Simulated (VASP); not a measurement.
# TiTe (F-43m) in VASP: single point with r2SCAN+U

Aim: the single point of TiTe with r2SCAN+U.

All numbers are computed with VASP 6.6.1; they aren't measurements. Logs are shortened: lines on timing, memory, paths and dates and some standing lists are left out, and cuts for length are marked.

### Step 1. The cell of the first run

It takes space group F-43m (No. 216, cubic). Conventional cell: a = 6.621 Å, b = 6.621 Å, c = 6.621 Å, α = 90.00°, β = 90.00°, γ = 90.00°. Within 3.8 Å of Ti (site symmetry -43m) lie 4 Te at 2.87 Å. Within 3.8 Å of Te (site symmetry -43m) lie 4 Ti at 2.87 Å.

### Step 2. Single point, r2SCAN+U

Contents of POSCAR:

```
TiTe
1.0
    0.0000000000      3.3105989600      3.3105989600
    3.3105989600      0.0000000000      3.3105989600
    3.3105989600      3.3105989600      0.0000000000
Ti Te
1 1
Direct
    0.0000000000      0.0000000000      0.0000000000
    0.2500000000      0.2500000000      0.2500000000
```

Contents of INCAR.step1:

```
SYSTEM = TiTe
  PREC = Accurate
  ENCUT = 550
  ISMEAR = -1
  SIGMA = 0.05
  LREAL = .False.
  LASPH = .True.
  NELM = 200
  LMAXMIX = 4
  LDAU = .True.
  LDAUTYPE = 2
  LDAUL = 2 -1
  LDAUU = 3 0
  LDAUJ = 0 0
  NBANDS = 16
  GGA = PE
  ALGO = Normal
  EDIFF = 1E-5
  LWAVE = .True.
  LCHARG = .False.
  GGA_COMPAT = .False.
```

Contents of INCAR.step2:

```
SYSTEM = TiTe
  PREC = Accurate
  ENCUT = 550
  EDIFF = 1E-6
  ISMEAR = -1
  SIGMA = 0.05
  LREAL = .False.
  LASPH = .True.
  NELM = 200
  ALGO = Normal
  ISIF = 2
  LWAVE = .False.
  LCHARG = .True.
  LMAXMIX = 4
  LDAU = .True.
  LDAUTYPE = 2
  LDAUL = 2 -1
  LDAUU = 3 0
  LDAUJ = 0 0
  LDAUPRINT = 1
  METAGGA = R2SCAN
  LMIXTAU = .True.
  LELF = .True.
  LVHAR = .True.
  NBANDS = 16
  ISTART = 1
  GGA_COMPAT = .False.
```

Contents of KPOINTS:

```
regular mesh
0
Gamma
  7 7 7
  0 0 0
```

Potentials or basis: VASP PAW PBE potentials, release 64 (Ti_sv, Te).

Launch:

```bash
cat potpaw_PBE.64/Ti_sv/POTCAR potpaw_PBE.64/Te/POTCAR > POTCAR
cp INCAR.step1 INCAR
mpirun -np 1 vasp_std > vasp.out
cp INCAR.step2 INCAR
mpirun -np 1 vasp_std > vasp.out
```

OUTCAR:

```text
SYSTEM = TiTe
   PREC = Accurate
   ENCUT = 550
   EDIFF = 1E-6
   ISMEAR = -1
   LREAL = .False.
   LASPH = .True.
   NELM = 200
   ISIF = 2
   METAGGA = R2SCAN
   ISTART = 1

 ion  position               nearest neighbor table
   1  0.000  0.000  0.000-   2 2.87   2 2.87   2 2.87   2 2.87
   2  0.250  0.250  0.250-   1 2.87   1 2.87   1 2.87   1 2.87

  LATTYP: Found a face centered cubic cell.
 ALAT       =     6.6211979200

  Lattice vectors:

 A1 = (   0.0000000000,   3.3105989600,   3.3105989600)
 A2 = (   3.3105989600,   0.0000000000,   3.3105989600)
 A3 = (   3.3105989600,   3.3105989600,   0.0000000000)

Analysis of symmetry for initial positions (statically):
=====================================================================
 Subroutine PRICEL returns:
 Original cell was already a primitive cell.

 Routine SETGRP: Setting up the symmetry group for a
 face centered cubic supercell.

 Subroutine GETGRP returns: Found 24 space group operations
 (whereof 24 operations were pure point group operations)
 out of a pool of 48 trial point group operations.

The static configuration has the point symmetry T_d .

Analysis of symmetry for dynamics (positions and initial velocities):
=====================================================================
 Subroutine PRICEL returns:
 Original cell was already a primitive cell.

 Routine SETGRP: Setting up the symmetry group for a
 face centered cubic supercell.

 Subroutine GETGRP returns: Found 24 space group operations
 (whereof 24 operations were pure point group operations)
 out of a pool of 48 trial point group operations.

The dynamic configuration has the point symmetry T_d .

 Subroutine INISYM returns: Found 24 space group operations
 (whereof 24 operations are pure point group operations),
 and found     1 'primitive' translations

----------------------------------------------------------------------------------------

                                     Primitive cell

[... 134 lines left out ...]
 -0.0000 -0.0000  0.0500  0.0000 -0.0000
  0.0000  0.0000  0.0000  0.2643  0.0000
 -0.0000 -0.0000 -0.0000  0.0000  0.0500

spin component  2

  0.2643  0.0000 -0.0000  0.0000 -0.0000
  0.0000  0.2643 -0.0000  0.0000 -0.0000
 -0.0000 -0.0000  0.0500  0.0000 -0.0000
  0.0000  0.0000  0.0000  0.2643  0.0000
 -0.0000 -0.0000 -0.0000  0.0000  0.0500

 occupancies and eigenvectors

  o =  0.0500  v =  0.0000 -0.0000  0.3972 -0.0000  0.9178  0.0000  0.0000  0.0000  0.0000  0.0000      0.0000  0.0000  0.0000  0.0000  0.0000  0.0000  0.0000  0.0000  0.0000  0.0000
  o =  0.0500  v =  0.0000  0.0000  0.0000  0.0000  0.0000  0.0000 -0.0000  0.3972 -0.0000  0.9178      0.0000  0.0000  0.0000  0.0000  0.0000  0.0000  0.0000  0.0000  0.0000  0.0000
  o =  0.0500  v =  0.0000 -0.0000  0.9178 -0.0000 -0.3972  0.0000  0.0000  0.0000  0.0000  0.0000      0.0000  0.0000  0.0000  0.0000  0.0000  0.0000  0.0000  0.0000  0.0000  0.0000
  o =  0.0500  v =  0.0000  0.0000  0.0000  0.0000  0.0000  0.0000 -0.0000  0.9178 -0.0000 -0.3972      0.0000  0.0000  0.0000  0.0000  0.0000  0.0000  0.0000  0.0000  0.0000  0.0000
  o =  0.2643  v =  0.0000  0.0000  0.0000  0.0000  0.0000  0.0000 -0.4401  0.0000 -0.8979 -0.0000      0.0000  0.0000  0.0000  0.0000  0.0000  0.0000  0.0000  0.0000  0.0000  0.0000
  o =  0.2643  v =  0.0000 -0.4401  0.0000 -0.8979 -0.0000  0.0000  0.0000  0.0000  0.0000  0.0000      0.0000  0.0000  0.0000  0.0000  0.0000  0.0000  0.0000  0.0000  0.0000  0.0000
  o =  0.2643  v =  0.0000  0.0000  0.0000  0.0000  0.0000  0.0000  0.8979  0.0000 -0.4401  0.0000      0.0000  0.0000  0.0000  0.0000  0.0000  0.0000  0.0000  0.0000  0.0000  0.0000
  o =  0.2643  v =  0.0000  0.8979  0.0000 -0.4401  0.0000  0.0000  0.0000  0.0000  0.0000  0.0000      0.0000  0.0000  0.0000  0.0000  0.0000  0.0000  0.0000  0.0000  0.0000  0.0000
  o =  0.2643  v =  1.0000  0.0000  0.0000  0.0000  0.0000  0.0000  0.0000  0.0000  0.0000  0.0000      0.0000  0.0000  0.0000  0.0000  0.0000  0.0000  0.0000  0.0000  0.0000  0.0000
  o =  0.2643  v =  0.0000  0.0000  0.0000  0.0000  0.0000  1.0000  0.0000  0.0000  0.0000  0.0000      0.0000  0.0000  0.0000  0.0000  0.0000  0.0000  0.0000  0.0000  0.0000  0.0000

 number of electron      17.9999997 magnetization

 Free energy of the ion-electron system (eV)
  ---------------------------------------------------
  ext. energy  EPLUGINS =         0.00000000
  ---------------------------------------------------
  free energy    TOTEN  =       -36.20522360 eV

  energy without entropy =      -36.16770645  energy(sigma->0) =      -36.18646503

 E-fermi :   4.7063     XC(G=0):  -8.7315

 val. band max:        4.6234973820   @ k =  -0.4286   0.4286   0.1429
 cond. band min:       4.7152138849   @ k =  -0.4286   0.2857   0.1429
 fundamental gap:      0.0917165029
 Fermi energy:         4.7062880914

 k-point     1 :       0.0000    0.0000    0.0000
  band No.  band energies     occupation
      1     -56.5593      2.00000
      2     -31.7576      2.00000
      3     -31.7576      2.00000
      4     -31.7576      2.00000
      5      -8.1197      2.00000
      6       1.1124      2.00000
[... 357 lines left out ...]
      3     -31.7601      2.00000
      4     -31.7592      2.00000
      5      -7.5291      2.00000
      6       0.0478      2.00000
[... 8 lines left out ...]
     15       9.5734      0.00000
     16      10.3093      0.00000

------------------------ aborting loop because EDIFF is reached ----------------------------------------

  FORCE on cell =-STRESS in cart. coord.  units (eV):
  Direction    XX          YY          ZZ          XY          YZ          ZX
  --------------------------------------------------------------------------------------
  -------------------------------------------------------------------------------------
  Total       -2.7681341     -2.7681341     -2.7681341      0.0000000      0.0000000      0.0000000
  in kB      -61.1150241    -61.1150241    -61.1150241      0.0000000      0.0000000      0.0000000
  external PRESSURE =     -61.1150241 kB  Pullay stress =       0.0000000 kB

 VOLUME and BASIS-vectors are now :
 -----------------------------------------------------------------------------
  energy-cutoff  :      550.00
  volume of cell :       72.57
      direct lattice vectors                 reciprocal lattice vectors
     0.000000000  3.310598960  3.310598960    -0.151030072  0.151030072  0.151030072
     3.310598960  0.000000000  3.310598960     0.151030072 -0.151030072  0.151030072
     3.310598960  3.310598960  0.000000000     0.151030072  0.151030072 -0.151030072

 POSITION                                       TOTAL-FORCE (eV/Angst)
 -----------------------------------------------------------------------------------
      0.00000      0.00000      0.00000        -0.000000     -0.000000     -0.000000
      1.65530      1.65530      1.65530         0.000000      0.000000      0.000000
 -----------------------------------------------------------------------------------
    total drift:                                0.000000      0.000000      0.000000

  FREE ENERGIE OF THE ION-ELECTRON SYSTEM (eV)
  ---------------------------------------------------
  free  energy   TOTEN  =       -36.2052236027 eV

  energy  without entropy=      -36.1677064523  energy(sigma->0) =      -36.18646503
```

It used 140 s of CPU time on 1 thread of Intel Xeon 8481C (shared host).

Results:

```yaml
Free_energy: -36.2052 eV
Pressure: -6.1 GPa
Band_gap_on_the_k_mesh: zero (bands 9 and 10 overlap by 0.68 eV)
```

Levels at points of the mesh, in eV from the Fermi level:
```csv
k point,band 5,band 6,band 7,band 8,band 9,band 10,band 11,band 12,band 13,band 14
"(0.00, 0.00, 0.00)",-12.83,-3.59,-3.59,-3.59,0.57,0.57,0.82,1.97,1.97,1.97
```

Eigenvalues of the final occupation matrices:
```
    site  spin  trace               eigenvalues
site 1 d     1   0.89  0.05 0.05 0.26 0.26 0.26
site 1 d     2   0.89  0.05 0.05 0.26 0.26 0.26
```

Caveat: the cell stands under tension; the PAW data sets were made with another functional, which shifts forces and pressure a little; spin-orbit coupling is left out, which moves the levels of the heavy elements; U without spin polarisation on a metal has little footing; the U is typed as a test and isn't derived for this compound.

The gap in the log of VASP goes by the Fermi energy; the results here count the filled bands.